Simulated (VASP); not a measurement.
# Cu3O2 (R-3m) in VASP: single point with PBE

Aim: the single point of Cu3O2 with PBE.

Program: VASP 6.6.1. These are calculated values, not measurements. Logs are shortened: lines on timing, memory, paths and dates and some standing lists are left out, and cuts for length are marked.

## (1) The cell of the first run

It takes space group R-3m (No. 166, trigonal). The conventional cell has a = 5.926 Å, b = 5.926 Å, c = 6.587 Å, α = 90.00°, β = 90.00°, γ = 120.00°. Within 2.4 Å of Cu (site symmetry 2/m) lie 2 O at 1.82 Å. O (site symmetry 3m) has 3 Cu at 1.82 Å within 2.4 Å.

## (2) Single point, PBE

INCAR

```
PREC = Accurate
ENCUT = 520
EDIFF = 1E-7
ISMEAR = 0
SIGMA = 0.1
LREAL = F
LASPH = T
NELM = 60
ALGO = Normal
ISIF = 2
LWAVE = F
LCHARG = T
GGA = PE
LELF = T
LVHAR = T
NBANDS = 30
```

KPOINTS

```
Automatic mesh
0
Gamma
  12 12 12
```

POSCAR

```
Cu3O2
1.0
    2.9630034618      1.7106908463      2.1957923226
   -2.9630034618      1.7106908463      2.1957923226
    0.0000000000     -3.4213816926      2.1957923226
Cu O
3 2
Direct
    0.5000000000      0.0000000000      0.0000000000
    0.0000000000      0.5000000000      0.0000000000
    0.0000000000      0.0000000000      0.5000000000
    0.2629700912      0.2629700912      0.2629700912
    0.7370299088      0.7370299088      0.7370299088
```

Potentials or basis: VASP PAW PBE potentials, release 64 (Cu, O).

The run is started by

```
cat potpaw_PBE.64/Cu/POTCAR potpaw_PBE.64/O/POTCAR > POTCAR
mpirun -np 1 vasp_std > vasp.out
```

OUTCAR:

```text
PREC = Accurate
   ENCUT = 520
   EDIFF = 1E-7
   ISMEAR = 0
   LREAL = F
   LASPH = T
   NELM = 60
   ISIF = 2
   GGA = PE

 ion  position               nearest neighbor table
   1  0.500  0.000  0.000-   4 1.82   5 1.82   3 2.78   3 2.78   2 2.78   2 2.78
   2  0.000  0.500  0.000-   4 1.82   5 1.82   3 2.78   3 2.78   1 2.78   1 2.78
   3  0.000  0.000  0.500-   4 1.82   5 1.82   1 2.78   2 2.78   2 2.78   1 2.78
   4  0.263  0.263  0.263-   1 1.82   2 1.82   3 1.82
   5  0.737  0.737  0.737-   1 1.82   2 1.82   3 1.82

  LATTYP: Found a trigonal (rhomboedric) cell.
 ALAT       =     4.0653851737
 COS(alpha) =    -0.0624069803

  Lattice vectors:

 A1 = (   2.9630034618,   1.7106908463,   2.1957923226)
 A2 = (  -2.9630034618,   1.7106908463,   2.1957923226)
 A3 = (   0.0000000000,  -3.4213816926,   2.1957923226)

Analysis of symmetry for initial positions (statically):
=====================================================================
 Subroutine PRICEL returns:
 Original cell was already a primitive cell.

 Routine SETGRP: Setting up the symmetry group for a
 trigonal (rhombohedral) supercell.

 Subroutine GETGRP returns: Found 12 space group operations
 (whereof 12 operations were pure point group operations)
 out of a pool of 12 trial point group operations.

The static configuration has the point symmetry D_3d.

Analysis of symmetry for dynamics (positions and initial velocities):
=====================================================================
 Subroutine PRICEL returns:
 Original cell was already a primitive cell.

 Routine SETGRP: Setting up the symmetry group for a
 trigonal (rhombohedral) supercell.

 Subroutine GETGRP returns: Found 12 space group operations
 (whereof 12 operations were pure point group operations)
 out of a pool of 12 trial point group operations.

The dynamic configuration has the point symmetry D_3d.

 Subroutine INISYM returns: Found 12 space group operations
 (whereof 12 operations are pure point group operations),
 and found     1 'primitive' translations

----------------------------------------------------------------------------------------

                                     Primitive cell

  volume of cell :      66.7800

  direct lattice vectors                    reciprocal lattice vectors
     2.963003462  1.710690846  2.195792323     0.168747693  0.097426526  0.151805492
    -2.963003462  1.710690846  2.195792323    -0.168747693  0.097426526  0.151805492
     0.000000000 -3.421381693  2.195792323     0.000000000 -0.194853053  0.151805492

  length of vectors
     4.065385174  4.065385174  4.065385174     0.247007327  0.247007327  0.247007327

  position of ions in fractional coordinates (direct lattice)
     0.500000000  1.000000000  0.000000000
     1.000000000  0.500000000  0.000000000
     0.000000000  0.000000000  0.500000000
     0.262970091  0.262970091  0.262970091
     0.737029909  0.737029909  0.737029909

  ion indices of the primitive-cell ions
   primitive index   ion index
                 1           1
                 2           2
                 3           3
                 4           4
                 5           5

----------------------------------------------------------------------------------------

 KPOINTS: Automatic mesh

Automatic generation of k-mesh.
 Grid dimensions read from file:
 generate k-points for:   12   12   12

 Generating k-lattice:

  Cartesian coordinates                     Fractional coordinates (reciprocal lattice)
     0.014062308  0.008118877  0.012650458     0.083333333  0.000000000  0.000000000
    -0.014062308  0.008118877  0.012650458     0.000000000  0.083333333  0.000000000
     0.000000000 -0.016237754  0.012650458     0.000000000  0.000000000  0.083333333

  Length of vectors
     0.020583944  0.020583944  0.020583944

  Shift w.r.t. Gamma in fractional coordinates (k-lattice)
     0.000000000  0.000000000  0.000000000

 Subroutine IBZKPT returns following result:
 ===========================================

 Found    189 irreducible k-points:

 Following reciprocal coordinates:
            Coordinates               Weight
  0.000000  0.000000  0.000000      1.000000
  0.083333  0.000000  0.000000      6.000000
  0.166667  0.000000  0.000000      6.000000
  0.250000  0.000000  0.000000      6.000000
  0.333333 -0.000000  0.000000      6.000000
  0.416667  0.000000  0.000000      6.000000
[... 16 lines left out ...]
  0.500000  0.166667  0.000000     12.000000
 -0.416667  0.166667 -0.000000     12.000000
 [... further k-points ...]
   k-points           NKPTS =    189   k-points in BZ     NKDIM =    189   number of bands    NBANDS=     30
   number of dos      NEDOS =    301   number of ions     NIONS =      5
   total plane-waves  NPLWV =  27000
   dimension x,y,z NGX =    30 NGY =   30 NGZ =   30
   dimension x,y,z NGXF=    60 NGYF=   60 NGZF=   60
   ions per type =               3   2
   NGX,Y,Z   is equivalent  to a cutoff of  12.27, 12.27, 12.27 a.u.
   NGXF,Y,Z  is equivalent  to a cutoff of  24.54, 24.54, 24.54 a.u.
 SYSTEM =  unknown system
   PREC   = accura    normal or accurate (medium, high low for compatibility)
   ISTART =      0    job   : 0-new  1-cont  2-samecut
   ICHARG =      2    charge: 1-file 2-atom 10-const
   ISPIN  =      1    spin polarized calculation?
   LNONCOLLINEAR =      F non collinear calculations
   LSORBIT =      F    spin-orbit coupling
   LASPH  =      T    aspherical Exc in radial PAW
   ENCUT  =  520.0 eV  38.22 Ry    6.18 a.u.   7.56  7.56  7.56*2*pi/ulx,y,z
   NELM   =     60;   NELMIN=  2; NELMDL= -5     # of ELM steps
   EDIFF  = 0.1E-06   stopping-criterion for ELM
   LREAL  =      F    real-space projection
   EDIFFG = 0.1E-05   stopping-criterion for IOM
   NSW    =      0    number of steps for IOM
   IBRION =     -1    ionic relax: 0-MD 1-quasi-New 2-CG
   NFREE  =      0    steps in history (QN), initial steepest desc. (CG)
   ISIF   =      2    stress and relaxation
   ISYM   =      2    0-nonsym 1-usesym 2-fastsym
   POTIM  = 0.5000    time-step for ionic-motion
   TEBEG  =    0.0;   TEEND  =   0.0 temperature during run
   PSTRESS=    0.0 pullay stress
   NELECT =      45.0000    total number of electrons
   NUPDOWN=      -1.0000    fix difference up-down
   EMIN   =  10.00;   EMAX   =-10.00  energy-range for DOS
   EFERMI =   0.00;   METHOD = LEGACY
   ISMEAR =     0;   SIGMA  =   0.10  broadening in eV -4-tet -1-fermi 0-gaus
   EFERMI_NEDOS =   21; number of points for ismear=-14 and -15
   IALGO  =     38    algorithm
   IMIX   =      4    mixing-type and parameters
     AMIX     =   0.40;   BMIX     =  1.00
     AMIX_MAG =   1.60;   BMIX_MAG =  1.00
  volume/ion in A,a.u.               =      13.36        90.13
  Fermi-wavevector in a.u.,A,eV,Ry     =   1.435259  2.712246 28.027570  2.059968
  Thomas-Fermi vector in A             =   2.554577
   LORBIT       =      0    0 simple, 1 ext, 2 COOP (PROOUT), +10 PAW based schemes
   GGA     = PE    functional components
   LHFCALC =     F    Hartree Fock is set to
   AEXX    =    0.0000 exact exchange contribution
   IVDW    =     0    specifies the selected vdW correction
   LEPSILON=     F    determine dielectric tensor
   LRPA    =     F    only Hartree local field effects (RPA)
 non-spin polarized calculation
 Gauss-broadening in eV      SIGMA  =   0.10
  energy-cutoff  :      520.00
  volume of cell :       66.78
 maximum number of plane-waves:      1820
   NGX = 15   NGY = 15   NGZ = 15

 number of electron      44.9999996 magnetization

 Free energy of the ion-electron system (eV)
  ---------------------------------------------------
  ext. energy  EPLUGINS =         0.00000000
  ---------------------------------------------------
  free energy    TOTEN  =       -23.10224019 eV

  energy without entropy =      -23.07134351  energy(sigma->0) =      -23.08679185

 E-fermi :   3.3026     XC(G=0): -10.5542

 val. band max:        3.2998135272   @ k =  -0.1667   0.0833   0.0833
 cond. band min:       3.3062852731   @ k =  -0.4167   0.4167   0.0833
 fundamental gap:      0.0064717459
 Fermi energy:         3.3026399088

 k-point     1 :       0.0000    0.0000    0.0000
  band No.  band energies     occupation
      1     -15.5277      2.00000
      2     -14.6701      2.00000
      3      -2.9762      2.00000
      4      -2.9762      2.00000
      5      -2.0207      2.00000
      6      -0.8770      2.00000
[... 22 lines left out ...]
     29      13.6006      0.00000
     30      14.8397      0.00000

 k-point     2 :       0.0833    0.0000    0.0000
  band No.  band energies     occupation
      1     -15.5131      2.00000
      2     -14.6834      2.00000
      3      -2.9537      2.00000
      4      -2.9526      2.00000
      5      -1.9964      2.00000
      6      -0.8806      2.00000
[... 22 lines left out ...]
     29      13.3673      0.00000
     30      14.7184      0.00000

 k-point     3 :       0.1667    0.0000    0.0000
  band No.  band energies     occupation
      1     -15.4707      2.00000
      2     -14.7224      2.00000
      3      -2.8888      2.00000
      4      -2.8819      2.00000
      5      -1.9257      2.00000
      6      -0.9332      2.00000
[... 22 lines left out ...]
     29      13.1110      0.00000
     30      14.5275      0.00000

 k-point     4 :       0.2500    0.0000    0.0000
  band No.  band energies     occupation
      1     -15.4038      2.00000
      2     -14.7844      2.00000
      3      -2.7898      2.00000
      4      -2.7645      2.00000
      5      -1.8180      2.00000
      6      -1.1458      2.00000
[... 616 lines left out ...]
     29      13.1213      0.00000
     30      13.5691      0.00000

 k-point    23 :       0.5000    0.1667    0.0000
  band No.  band energies     occupation
      1     -15.1582      2.00000
      2     -15.0042      2.00000
      3      -2.7432      2.00000
      4      -2.3871      2.00000
      5      -1.8054      2.00000
      6      -1.3573      2.00000
[... 22 lines left out ...]
     29      13.3023      0.00000
     30      13.5323      0.00000

 k-point    24 :      -0.4167    0.1667   -0.0000
  band No.  band energies     occupation
      1     -15.1789      2.00000
      2     -14.9875      2.00000
      3      -2.6541      2.00000
      4      -2.2920      2.00000
      5      -1.9359      2.00000
      6      -1.5110      2.00000
[... 22 lines left out ...]
     29      13.0914      0.00000
     30      13.8992      0.00000

 [... further k-points ...]
[... 5 lines left out ...]
  --------------------------------------------------------------------------------------
  -------------------------------------------------------------------------------------
  Total        0.4695638      0.4695638      0.1366517      0.0000000      0.0000000      0.0000000
  in kB       11.2657202     11.2657202      3.2785330      0.0000000      0.0000000      0.0000000
  external PRESSURE =       8.6033244 kB  Pullay stress =       0.0000000 kB

 VOLUME and BASIS-vectors are now :
 -----------------------------------------------------------------------------
  energy-cutoff  :      520.00
  volume of cell :       66.78
      direct lattice vectors                 reciprocal lattice vectors
     2.963003462  1.710690846  2.195792323     0.168747693  0.097426526  0.151805492
    -2.963003462  1.710690846  2.195792323    -0.168747693  0.097426526  0.151805492
     0.000000000 -3.421381693  2.195792323     0.000000000 -0.194853053  0.151805492

 POSITION                                       TOTAL-FORCE (eV/Angst)
 -----------------------------------------------------------------------------------
      1.48150      0.85535      1.09790        -0.000000     -0.000000      0.000000
     -1.48150      0.85535      1.09790         0.000000     -0.000000      0.000000
      0.00000     -1.71069      1.09790         0.000000     -0.000000      0.000000
      0.00000      0.00000      1.73228        -0.000000      0.000000      0.085376
      0.00000      0.00000      4.85509        -0.000000     -0.000000     -0.085376
 -----------------------------------------------------------------------------------
    total drift:                               -0.000000     -0.000000      0.000000

  FREE ENERGIE OF THE ION-ELECTRON SYSTEM (eV)
  ---------------------------------------------------
  free  energy   TOTEN  =       -23.1022401944 eV

  energy  without entropy=      -23.0713435143  energy(sigma->0) =      -23.08679185
```

Wall time 4.9 min (1 thread of Intel Xeon Platinum 8375C at 2.90GHz (Ice Lake), shared host); peak memory 0.39 GiB.

Results:

```yaml
Free_energy: -23.1022 eV
Pressure: 0.9 GPa
Largest_force: 0.085 eV/Å
```

Forces on the atoms (eV/Å):
```
Cu   0.000  0.000  0.000
Cu   0.000  0.000  0.000
Cu   0.000  0.000  0.000
O    0.000  0.000  0.085
O    0.000  0.000 -0.085
```

Levels at points of the mesh, in eV from the Fermi level:
| k point | band 20 | band 21 | band 22 | band 23 | band 24 | band 25 |
| --- | --- | --- | --- | --- | --- | --- |
| (0.00, 0.00, 0.00) | -1.32 | -0.73 | 0.32 | 0.32 | 1.63 | 2.95 |
| (0.50, 0.00, 0.00) | -1.31 | -0.93 | -0.47 | 0.19 | 3.44 | 3.54 |
| (0.50, 0.50, 0.00) | -1.33 | -1.01 | -0.54 | 0.07 | 3.09 | 3.73 |
| (0.50, 0.50, 0.50) | -1.40 | -0.48 | -0.48 | 0.06 | 3.90 | 4.80 |

Caveat: an odd number of electrons without spin polarisation forces a metal; a magnetic or distorted state may lie lower. With open d or f shells a metallic result of PBE can be an artefact of self-interaction; +U or a hybrid may open a gap.
